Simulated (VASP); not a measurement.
A run of VASP 6.6.1 is set up as follows.

Contents of INCAR:

```
SYSTEM = Cd
PREC = Accurate ; ENCUT = 500
EDIFF = 1E-6 ; ISMEAR = -1
SIGMA = 0.05 ; LREAL = .FALSE.
LASPH = .TRUE. ; NELM = 120
ALGO = Normal ; ISIF = 2
LWAVE = .FALSE. ; LCHARG = .TRUE.
GGA = PS ; LELF = .TRUE.
LVHAR = .TRUE. ; NBANDS = 19
GGA_COMPAT = .FALSE.
```

The input KPOINTS:

```
regular mesh
0
G
  14 14 7
  0 0 0
```

The input POSCAR:

```
Cd
1.0
    2.9788725081      0.0000000000      0.0000000000
   -1.4894362540      2.5797792666      0.0000000000
    0.0000000000      0.0000000000      5.7861795000
Cd
2
Direct
    0.3333333333      0.6666666667      0.2500000000
    0.6666666667      0.3333333333      0.7500000000
```

Potentials or basis: VASP PAW PBE potentials, release 64 (Cd).

Run with:

```sh
$ cat potpaw_PBE.64/Cd/POTCAR > POTCAR
$ mpirun -np 1 vasp_std > vasp.out
```

Question: Predict the pressure.

Answer: -2.1 GPa.

Question: What does it give for the band gap on the k mesh?

Answer: Zero (bands 12 and 13 overlap by 4.46 eV).

Stress tensor (GPa, compression positive):
```
-1.93  0.00  0.00
 0.00 -1.93  0.00
 0.00  0.00 -2.44
```

Caveat: the cell differs from its parent crystal (zz strain of +3 %); the PAW data sets were made with another functional, which shifts forces and pressure a little.

Timing: the PBEsol single point behind this (2 atoms in its input) took 38 s (wall time) on one MPI rank of Intel Xeon 8481C. The host was shared with other jobs.
